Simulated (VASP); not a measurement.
## LaNi2: single point with r2SCAN+U

The system is LaNi2.

```xyz
6
Lattice="4.9261 1.0452 -1.0942 0.0213 4.8434 -0.0885 -0.0076 0.2575 4.2400" Properties=species:S:1:pos:R:3 pbc="T T T"
Ni    2.5414    4.4598   -0.3375
Ni    1.9674    3.4515    2.1934
Ni    0.6936    4.7166    1.0026
Ni    3.8394    3.3891    1.0627
La    4.0299    5.8437    2.0261
La    0.8386    2.2454    0.1033
```

```
Program                : VASP 6.6.1
Task                   : single point
Functional             : r2SCAN
Potentials or basis    : VASP PAW PBE potentials, release 64 (Ni, La)
Cutoff                 : 520 eV
k mesh                 : 4 × 4 × 4, shifted
Occupations            : fermi-dirac, width 0.1 eV
Spin                   : no spin polarisation
Hubbard terms          : Ni d U = 5.05 eV
Dipole correction      : no
Further INCAR settings : ALGO = Normal; EDIFF = 1e-06; NBANDS = 40
```

```json
{
 "Pressure": "10.1 GPa",
 "Largest force": "1.633 eV/Å",
 "Band gap on the k mesh": "zero (bands 31 and 32 overlap by 0.53 eV)"
}
```

Forces in eV/Å, atoms in the order of the input:
```
Ni  -0.015  0.561  0.039
Ni   0.178 -0.476  0.303
Ni  -0.370  0.898  0.029
Ni   1.029 -0.469 -0.110
La  -1.577  0.407 -0.118
La   0.755 -0.921 -0.144
```

Stress tensor (GPa, compression positive):
```
 6.03 -2.38  2.19
-2.38 13.72 -1.55
 2.19 -1.55 10.47
```

Levels at points of the mesh, in eV from the Fermi level:
```csv
k point,band 28,band 29,band 30,band 31,band 32,band 33,band 34,band 35
"(0.12, 0.00, 0.12)",-1.35,-0.97,-0.77,-0.32,0.66,1.17,1.58,1.73
```

Eigenvalues of the final occupation matrices:
```csv
site,spin,trace,eigenvalues
site 1 d,1,4.41,0.85 0.87 0.88 0.90 0.90
site 1 d,2,4.41,0.85 0.87 0.88 0.90 0.90
site 2 d,1,4.42,0.86 0.86 0.88 0.91 0.91
site 2 d,2,4.42,0.86 0.86 0.88 0.91 0.91
site 3 d,1,4.44,0.86 0.88 0.88 0.90 0.92
site 3 d,2,4.44,0.86 0.88 0.88 0.90 0.92
site 4 d,1,4.42,0.85 0.87 0.88 0.90 0.91
site 4 d,2,4.42,0.85 0.87 0.88 0.90 0.91
```

It took 12 min on 1 thread of Intel(R) Xeon(R) Processor (Emerald Rapids) (shared host), peak memory 0.3 GiB.

Caveat: the k points lie up to 0.38 Å⁻¹ apart, too coarse for converged energies and pressures of a metal; the PAW data sets were made with another functional, which shifts forces and pressure a little; spin-orbit coupling is left out, which moves the levels of the heavy elements; U without spin polarisation on a metal has little footing; the U is typed as a test and isn't derived for this compound. Spin polarisation is off, so any magnetic state and its effect on volume and gap are missing.
